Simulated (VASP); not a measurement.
# ZrB2 (P6/mmm) in VASP: further runs

Runs on ZrB2. Level: PBE. Tasks: single point.

Program: VASP 6.6.1. These are calculated values, not measurements. Logs are shortened: lines on timing, memory, paths and dates and some standing lists are left out, and cuts for length are marked.

**1. The cell of the first run**

It takes space group P6/mmm (No. 191, hexagonal). Conventional cell: a = 3.171 Å, b = 3.171 Å, c = 3.539 Å, α = 90.00°, β = 90.00°, γ = 120.00°. Zr (site symmetry 6/mmm) has 12 B at 2.55 Å and 6 Zr at 3.17 Å within 3.4 Å. B (site symmetry -6m2) has 3 B at 1.83 Å within 2.4 Å.

**2. Single point, PBE**

Contents of INCAR:

```
PREC     = Accurate       # precision mode
ENCUT    = 500            # plane-wave cutoff, eV
EDIFF    = 1E-6           # SCF threshold, eV
ISMEAR   = 0              # smearing method
SIGMA    = 0.1            # smearing width, eV
LREAL    = F              # projectors in reciprocal space
LASPH    = T              # aspherical terms in the spheres
NELM     = 120            # most SCF steps
ALGO     = Normal         # electronic algorithm
ISIF     = 2              # what is computed and relaxed
LWAVE    = F              # write WAVECAR
LCHARG   = F              # write CHGCAR
GGA      = PE             # functional
NBANDS   = 16             # bands
GGA_COMPAT= F
```

Contents of KPOINTS:

```
regular mesh
0
Gamma
  6 6 6
```

Contents of POSCAR:

```
ZrB2
1.0
    3.1708801292      0.0000000000      0.0000000000
   -1.5854400646      2.7460627443      0.0000000000
    0.0000000000      0.0000000000      3.5394922610
Zr B
1 2
Direct
    0.0000000000      0.0000000000      0.5000000000
    0.3333333333      0.6666666667      0.0000000000
    0.6666666667      0.3333333333      0.0000000000
```

Potentials or basis: VASP PAW PBE potentials, release 64 (Zr_sv, B).

Started as:

```console
$ cat potpaw_PBE.64/Zr_sv/POTCAR potpaw_PBE.64/B/POTCAR > POTCAR
$ mpirun -np 1 vasp_std > vasp.out
```

OUTCAR:

```text
PREC = Accurate
   ENCUT = 500
   EDIFF = 1E-6
   ISMEAR = 0
   LREAL = F
   LASPH = T
   NELM = 120
   ISIF = 2
   GGA = PE

 ion  position               nearest neighbor table
   1  0.000  0.000  0.500-   2 2.55   3 2.55   2 2.55   3 2.55   3 2.55   3 2.55   2 2.55   2 2.55
                             3 2.55   3 2.55   2 2.55   2 2.55
   2  0.333  0.667  0.000-   3 1.83   3 1.83   3 1.83   1 2.55   1 2.55   1 2.55   1 2.55   1 2.55
                             1 2.55
   3  0.667  0.333  0.000-   2 1.83   2 1.83   2 1.83   1 2.55   1 2.55   1 2.55   1 2.55   1 2.55
                             1 2.55

  LATTYP: Found a hexagonal cell.
 ALAT       =     3.1708801292
 C/A-ratio  =     1.1162491538

  Lattice vectors:

 A1 = (   3.1708801292,   0.0000000000,   0.0000000000)
 A2 = (  -1.5854400646,   2.7460627443,   0.0000000000)
 A3 = (   0.0000000000,   0.0000000000,   3.5394922610)

Analysis of symmetry for initial positions (statically):
=====================================================================
 Subroutine PRICEL returns:
 Original cell was already a primitive cell.

 Routine SETGRP: Setting up the symmetry group for a
 hexagonal supercell.

 Subroutine GETGRP returns: Found 24 space group operations
 (whereof 24 operations were pure point group operations)
 out of a pool of 24 trial point group operations.

The static configuration has the point symmetry D_6h.

Analysis of symmetry for dynamics (positions and initial velocities):
=====================================================================
 Subroutine PRICEL returns:
 Original cell was already a primitive cell.

 Routine SETGRP: Setting up the symmetry group for a
 hexagonal supercell.

 Subroutine GETGRP returns: Found 24 space group operations
 (whereof 24 operations were pure point group operations)
 out of a pool of 24 trial point group operations.

The dynamic configuration has the point symmetry D_6h.

 Subroutine INISYM returns: Found 24 space group operations
 (whereof 24 operations are pure point group operations),
 and found     1 'primitive' translations

----------------------------------------------------------------------------------------

                                     Primitive cell

  volume of cell :      30.8199

  direct lattice vectors                    reciprocal lattice vectors
     3.170880129  0.000000000  0.000000000     0.315369853  0.182078869  0.000000000
    -1.585440065  2.746062744  0.000000000     0.000000000  0.364157739  0.000000000
     0.000000000  0.000000000  3.539492261     0.000000000  0.000000000  0.282526398

  length of vectors
[... 83 lines left out ...]
   NELM   =    120;   NELMIN=  2; NELMDL= -5     # of ELM steps
   EDIFF  = 0.1E-05   stopping-criterion for ELM
   LREAL  =      F    real-space projection
   EDIFFG = 0.1E-04   stopping-criterion for IOM
   NSW    =      0    number of steps for IOM
   IBRION =     -1    ionic relax: 0-MD 1-quasi-New 2-CG
   NFREE  =      0    steps in history (QN), initial steepest desc. (CG)
   ISIF   =      2    stress and relaxation
   ISYM   =      2    0-nonsym 1-usesym 2-fastsym
   POTIM  = 0.5000    time-step for ionic-motion
   TEBEG  =    0.0;   TEEND  =   0.0 temperature during run
   PSTRESS=    0.0 pullay stress
   NELECT =      18.0000    total number of electrons
   NUPDOWN=      -1.0000    fix difference up-down
   EMIN   =  10.00;   EMAX   =-10.00  energy-range for DOS
   EFERMI =   0.00;   METHOD = LEGACY
   ISMEAR =     0;   SIGMA  =   0.10  broadening in eV -4-tet -1-fermi 0-gaus
   EFERMI_NEDOS =   21; number of points for ismear=-14 and -15
   IALGO  =     38    algorithm
   IMIX   =      4    mixing-type and parameters
     AMIX     =   0.40;   BMIX     =  1.00
     AMIX_MAG =   1.60;   BMIX_MAG =  1.00
  volume/ion in A,a.u.               =      10.27        69.33
  Fermi-wavevector in a.u.,A,eV,Ry     =   1.368428  2.585954 25.478200  1.872595
  Thomas-Fermi vector in A             =   2.494393
   LORBIT       =      0    0 simple, 1 ext, 2 COOP (PROOUT), +10 PAW based schemes
   GGA     = PE    functional components
   LHFCALC =     F    Hartree Fock is set to
   AEXX    =    0.0000 exact exchange contribution
   IVDW    =     0    specifies the selected vdW correction
   LEPSILON=     F    determine dielectric tensor
   LRPA    =     F    only Hartree local field effects (RPA)
 non-spin polarized calculation
 Gauss-broadening in eV      SIGMA  =   0.10
  energy-cutoff  :      500.00
  volume of cell :       30.82
 maximum number of plane-waves:       790
 NGX is ok and might be reduce to    24
   NGX = 11   NGY = 11   NGZ = 13

 number of electron      18.0000000 magnetization

 Free energy of the ion-electron system (eV)
  ---------------------------------------------------
  ext. energy  EPLUGINS =         0.00000000
  ---------------------------------------------------
  free energy    TOTEN  =       -24.92651373 eV

  energy without entropy =      -24.92130397  energy(sigma->0) =      -24.92390885

 E-fermi :  10.1225     XC(G=0): -12.4321

 val. band max:       10.0290466106   @ k =   0.1667   0.1667   0.1667
 cond. band min:      10.1738590900   @ k =   0.1667   0.1667   0.1667
 fundamental gap:      0.1448124794
 Fermi energy:        10.1224858959

 k-point     1 :       0.0000    0.0000    0.0000
  band No.  band energies     occupation
      1     -38.1361      2.00000
      2     -16.3391      2.00000
      3     -15.7615      2.00000
      4     -15.7615      2.00000
      5      -2.2273      2.00000
      6       7.8845      2.00000
[... 433 lines left out ...]
      3     -16.4182      2.00000
      4     -15.8874      2.00000
      5       0.2570      2.00000
      6       4.6115      2.00000
[... 8 lines left out ...]
     15      18.9321      0.00000
     16      22.0660      0.00000

 [... further k-points ...]
[... 5 lines left out ...]
  --------------------------------------------------------------------------------------
  -------------------------------------------------------------------------------------
  Total        0.2085840      0.2085840     -0.0662046      0.0000000      0.0000000     -0.0000000
  in kB       10.8432720     10.8432720     -3.4416569      0.0000000      0.0000000     -0.0000000
  external PRESSURE =       6.0816290 kB  Pullay stress =       0.0000000 kB

 VOLUME and BASIS-vectors are now :
 -----------------------------------------------------------------------------
  energy-cutoff  :      500.00
  volume of cell :       30.82
      direct lattice vectors                 reciprocal lattice vectors
     3.170880129  0.000000000  0.000000000     0.315369853  0.182078869  0.000000000
    -1.585440065  2.746062744  0.000000000     0.000000000  0.364157739  0.000000000
     0.000000000  0.000000000  3.539492261     0.000000000  0.000000000  0.282526398

 POSITION                                       TOTAL-FORCE (eV/Angst)
 -----------------------------------------------------------------------------------
      0.00000      0.00000      1.76975        -0.000000      0.000000      0.000000
     -0.00000      1.83071      0.00000        -0.000000      0.000000     -0.000000
      1.58544      0.91535      0.00000         0.000000     -0.000000      0.000000
 -----------------------------------------------------------------------------------
    total drift:                                0.000000      0.000000     -0.000000

  FREE ENERGIE OF THE ION-ELECTRON SYSTEM (eV)
  ---------------------------------------------------
  free  energy   TOTEN  =       -24.9265137284 eV

  energy  without entropy=      -24.9213039669  energy(sigma->0) =      -24.92390885
```

Wall time 12 s (1 thread of Intel Xeon Platinum 8488C (Sapphire Rapids), shared host); peak memory 0.14 GiB.

Results:

```
Free energy            : -24.9265 eV
Pressure               : 0.6 GPa
Band gap on the k mesh : zero (band 9 reaches 11.27 eV, above the bottom of band 10 at 10.17 eV)
```

Caveat: the k points lie up to 0.38 Å⁻¹ apart.

**3. Single point, PBE**

Contents of INCAR:

```
PREC = Accurate
ENCUT = 500
EDIFF = 1E-6
ISMEAR = 0
SIGMA = 0.2
LREAL = F
LASPH = T
NELM = 120
ALGO = Normal
ISIF = 2
LWAVE = F
LCHARG = F
GGA = PE
NBANDS = 16
GGA_COMPAT = F
```

Contents of KPOINTS:

```
regular mesh
0
Gamma
  7 7 6
```

Contents of POSCAR:

```
ZrB2
1.0
    3.1721568145      0.0000000000      0.0000000000
   -1.5860784073      2.7471683862      0.0000000000
    0.0000000000      0.0000000000      3.5399542615
Zr B
1 2
Direct
    0.0000000000      0.0000000000      0.0000000000
    0.3333333333      0.6666666667      0.5000000000
    0.6666666667      0.3333333333      0.5000000000
```

Potentials or basis: VASP PAW PBE potentials, release 64 (Zr_sv, B).

Started as:

```console
$ cat potpaw_PBE.64/Zr_sv/POTCAR potpaw_PBE.64/B/POTCAR > POTCAR
$ mpirun -np 1 vasp_std > vasp.out
```

It took 12 s on 1 thread of Intel Xeon Platinum 8488C (Sapphire Rapids), shared host; peak memory 0.15 GiB.

It converged, with:

```
Free energy            : -24.9744 eV
Pressure               : 0.2 GPa
Band gap on the k mesh : zero (band 9 reaches 11.26 eV, above the bottom of band 10 at 10.30 eV)
```

Levels at points of the mesh, in eV from the Fermi level:
```
           k point  band 7  band 8  band 9  band 10  band 11  band 12
(0.00, 0.00, 0.00)   -2.42   -2.39   -2.17     3.58     3.58     4.34
(0.00, 0.00, 0.50)   -0.77   -0.77    0.53     0.53     0.97     0.97
```
